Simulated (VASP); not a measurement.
Wanted: the native input for a VASP 6.6.1 run.

```yaml
Task: single point
Functional: r2SCAN
Potentials_or_basis: VASP PAW PBE potentials, release 64 (Na_pv, Sr_sv, Br)
Cutoff: 520 eV
k_mesh: 4 × 4 × 4
Occupations: gaussian, width 0.01 eV
Spin: no spin polarisation
Dipole_correction: no
Further_INCAR_settings: ALGO = Normal; EDIFF = 1e-06; NBANDS = 27
```

NaSrBr3:

```xyz
5
Lattice="5.9277 0.1186 0.0000 0.1186 5.9277 0.0000 0.0000 0.0000 5.9277" Properties=species:S:1:pos:R:3 pbc="T T T"
Na    0.0000    0.0000    0.0000
Sr    3.0231    3.0231    2.9638
Br    3.0231    3.0231    0.0000
Br    2.9638    0.0593    2.9638
Br    0.0593    2.9638    2.9638
```

This cell differs from its parent crystal: shear xy strain +4.0%.

One way to write it, as run:

POSCAR

```
NaSrBr3
1.0
    5.9276796455      0.1185535929      0.0000000000
    0.1185535929      5.9276796455      0.0000000000
    0.0000000000      0.0000000000      5.9276796455
Na Sr Br
1 1 3
Direct
    0.0000000000      0.0000000000      0.0000000000
    0.5000000000      0.5000000000      0.5000000000
    0.5000000000      0.5000000000      0.0000000000
    0.5000000000      0.0000000000      0.5000000000
    0.0000000000      0.5000000000      0.5000000000
```

INCAR.step1

```
SYSTEM = NaSrBr3
PREC = Accurate
ENCUT = 520
ISMEAR = 0
SIGMA = 0.01
LREAL = .False.
LASPH = .True.
NELM = 100
NBANDS = 27
GGA = PE
ALGO = Normal
EDIFF = 1E-4
LWAVE = .True.
LCHARG = .False.
```

INCAR.step2

```
SYSTEM = NaSrBr3
PREC = Accurate
ENCUT = 520
EDIFF = 1E-6
ISMEAR = 0
SIGMA = 0.01
LREAL = .False.
LASPH = .True.
NELM = 100
ALGO = Normal
ISIF = 2
LWAVE = .False.
LCHARG = .False.
METAGGA = R2SCAN
LMIXTAU = .True.
NBANDS = 27
ISTART = 1
```

KPOINTS

```
Automatic mesh
0
Gamma
  4 4 4
  0 0 0
```

Potentials or basis: VASP PAW PBE potentials, release 64 (Na_pv, Sr_sv, Br).

The run is started by

```bash
$ cat potpaw_PBE.64/Na_pv/POTCAR potpaw_PBE.64/Sr_sv/POTCAR potpaw_PBE.64/Br/POTCAR > POTCAR
$ cp INCAR.step1 INCAR
$ mpirun -np 1 vasp_std > vasp.out
$ cp INCAR.step2 INCAR
$ mpirun -np 1 vasp_std > vasp.out
```

It gave:

```json
{
  "Pressure": "0.1 GPa",
  "Band gap on the k mesh": "3.70 eV (least direct gap 3.91 eV)"
}
```

Caveat: the cell differs from its parent crystal (shear xy strain +4.0%); the PAW data sets were made with another functional, which shifts forces and pressure a little.

It took 8.6 min on 1 thread of Intel Xeon 8481C (shared host), peak memory 0.44 GiB.
